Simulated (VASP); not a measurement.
**VN2: relaxation of shape and atoms at fixed volume with PBE**

The system is VN2.

```xyz
6
Lattice="-2.1937 2.1937 2.5373 2.1937 -2.1937 2.5373 2.1937 2.1937 -2.5373" Properties=species:S:1:pos:R:3 pbc="T T T"
V     0.0000    0.0000    1.2686
V     0.0000    0.0000    3.8059
N     2.6884    0.4947    0.0000
N     1.6990    0.4947    2.5373
N    -0.4947    1.6990    2.5373
N     0.4947    1.6990    0.0000
```

```
Program                : VASP 6.6.1
Task                   : relaxation of shape and atoms at fixed volume
Functional             : PBE
Potentials or basis    : VASP PAW PBE potentials, release 64 (V_sv, N)
Cutoff                 : 600 eV
k mesh                 : 12 × 12 × 12
Occupations            : gaussian, width 0.1 eV
Spin                   : no spin polarisation
Dipole correction      : no
Further INCAR settings : ALGO = Fast; EDIFF = 1e-06; IBRION = 2; EDIFFG = -0.01; NSW = 50; ISIF = 4
```

```json
{
  "Energy gained by relaxing": "0.3 meV/atom",
  "Ionic steps": "5",
  "Pressure after relaxing": "-15.4 GPa",
  "Band gap on the k mesh": "zero (bands 23 and 24 overlap by 0.29 eV)"
}
```

Forces on the atoms (eV/Å):
```
V    0.000  0.000  0.000
V    0.000  0.000  0.000
N    0.002  0.002  0.000
N   -0.002  0.002  0.000
N   -0.002 -0.002  0.000
N    0.002 -0.002  0.000
```

Step by step:
```csv
step,energy change (eV),largest force (eV/Å),pressure (GPa),volume (Å³)
1,0.0000,0.1787,-15.98,48.84
2,-0.0001,0.1991,-14.86,48.84
3,-0.0019,0.0080,-15.42,48.84
4,-0.0019,0.0121,-15.37,48.84
5,-0.0019,0.0027,-15.42,48.84
```

Final structure:
```
V N
1.0
    -2.19158    2.19158    2.54222
     2.19158   -2.19158    2.54222
     2.19158    2.19158   -2.54222
V N
2 4
Direct
  0.25000 0.25000 0.00000
  0.75000 0.75000 0.00000
  0.11208 0.61208 0.72416
  0.61208 0.88792 0.50000
  0.88792 0.38792 0.27584
  0.38792 0.11208 0.50000
```

Levels at points of the mesh, in eV from the Fermi level:
```
           k point  band 21  band 22  band 23  band 24  band 25  band 26
(0.00, 0.00, 0.00)    -2.37    -2.30    -2.30     0.71     0.90     0.90
(0.50, 0.00, 0.00)    -2.81    -2.81     0.15     0.15     0.66     0.66
(0.50, 0.50, 0.00)    -2.49    -2.40    -1.13     0.00     0.77     1.03
(0.50, 0.50, 0.50)    -1.85    -0.24    -0.13    -0.11    -0.07     0.04
```

Wall time 10 min on 1 thread of Oxide Virtual Turin-like Processor (shared host), peak memory 0.31 GiB.

Caveat: the run has no spin polarisation. With open d or f shells a metallic result of PBE can be an artefact of self-interaction; +U or a hybrid may open a gap.
